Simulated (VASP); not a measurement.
Here is a VASP 6.6.1 calculation.

The input INCAR:

```
SYSTEM = H3ClO
PREC     = Accurate       ! precision mode
ENCUT    = 600            ! plane-wave cutoff, eV
EDIFF    = 1E-6           ! SCF threshold, eV
ISMEAR   = 0              ! smearing method
SIGMA    = 0.1            ! smearing width, eV
LREAL    = .FALSE.        ! projectors in reciprocal space
LASPH    = .TRUE.         ! aspherical terms in the spheres
NELM     = 120            ! most SCF steps
ALGO     = Normal         ! electronic algorithm
ISIF     = 2              ! what is computed and relaxed
LWAVE    = .FALSE.        ! write WAVECAR
LCHARG   = .TRUE.         ! write CHGCAR
LELF     = .TRUE.         ! ELF
LVHAR    = .TRUE.       
NBANDS   = 16             ! bands
GGA_COMPAT= .FALSE.
```

File KPOINTS:

```
regular mesh
0
G
  6 6 6
  0 0 0
```

File POSCAR:

```
H3ClO
1.0
    2.3909349227      1.3804069213      3.4831942369
   -2.3909349227      1.3804069213      3.4831942369
    0.0000000000     -2.7608138425      3.4831942369
H Cl O
3 1 1
Direct
    0.6483669600      0.2967664100      0.2967664100
    0.2967664100      0.6483669600      0.2967664100
    0.2967664100      0.2967664100      0.6483669600
    0.0153150400      0.0153150400      0.0153150400
    0.4467861800      0.4467861800      0.4467861800
```

Potentials or basis: VASP PAW LDA potentials, release 64 (H, Cl, O).

Run with:

```console
$ cat potpaw_LDA.64/H/POTCAR potpaw_LDA.64/Cl/POTCAR potpaw_LDA.64/O/POTCAR > POTCAR
$ mpirun -np 1 vasp_std > vasp.out
```

**Question.** Predict the largest force.

**Answer.** 0.293 eV/Å.

**Question.** Estimate the band gap on the k mesh.

**Answer.** 5.13 eV.

**Question.** Estimate the pressure.

**Answer.** -1.4 GPa.

Forces in eV/Å, atoms in the order of the input:
```
H    0.250  0.144 -0.049
H   -0.250  0.144 -0.049
H    0.000 -0.289 -0.049
Cl   0.000  0.000  0.110
O    0.000  0.000  0.037
```

Time and hardware: the LDA single point behind this (5 atoms in its input) took 20 s (wall time) on one MPI rank of Intel Xeon 8481C. The host was shared with other jobs.
